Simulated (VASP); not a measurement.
Input of a VASP 6.6.1 run:

Contents of INCAR:

```
SYSTEM = GaN
ALGO     = Normal         ! electronic algorithm
DIPOL    = 0.5 0.5 0.500
EDIFF    = 1E-6           ! SCF threshold, eV
ENCUT    = 520            ! plane-wave cutoff, eV
GGA      = PE             ! functional
GGA_COMPAT= .False.      
IDIPOL   = 3            
ISIF     = 2              ! what is computed and relaxed
ISMEAR   = 0              ! smearing method
LASPH    = .True.         ! aspherical terms in the spheres
LCHARG   = .False.        ! write CHGCAR
LDIPOL   = .True.       
LREAL    = .False.        ! projectors in reciprocal space
LWAVE    = .False.        ! write WAVECAR
NBANDS   = 16             ! bands
NELM     = 120            ! most SCF steps
NELMDL   = -8           
PREC     = Accurate       ! precision mode
SIGMA    = 0.02           ! smearing width, eV
```

File KPOINTS:

```
k-points
0
Gamma
  12 12 1
  0 0 0
```

POSCAR

```
GaN
1.0
    3.1570000000      0.0000000000      0.0000000000
   -1.5785000000      2.7340421998      0.0000000000
    0.0000000000      0.0000000000     28.0000000000
Ga N
1 1
Direct
    0.3333333333      0.6666666667      0.5051071429
    0.6666666667      0.3333333333      0.4948928571
```

Potentials or basis: VASP PAW PBE potentials, release 64 (Ga_d, N).

Launch:

```console
$ cat potpaw_PBE.64/Ga_d/POTCAR potpaw_PBE.64/N/POTCAR > POTCAR
$ mpirun -np 1 vasp_std > vasp.out
```

Problem. Predict the band gap on the k mesh.

Solution. 2.24 eV (least direct gap 2.25 eV).

Problem. Estimate the largest force.

Solution. 0.984 eV/Å.

Forces on the atoms (eV/Å):
```
Ga   0.000  0.000 -0.984
N    0.000  0.000  0.984
```

Time and hardware: the PBE single point behind this (2 atoms in its input) took 2.2 min on one MPI rank of Intel Xeon 8481C. The host was shared, so the time is rough.
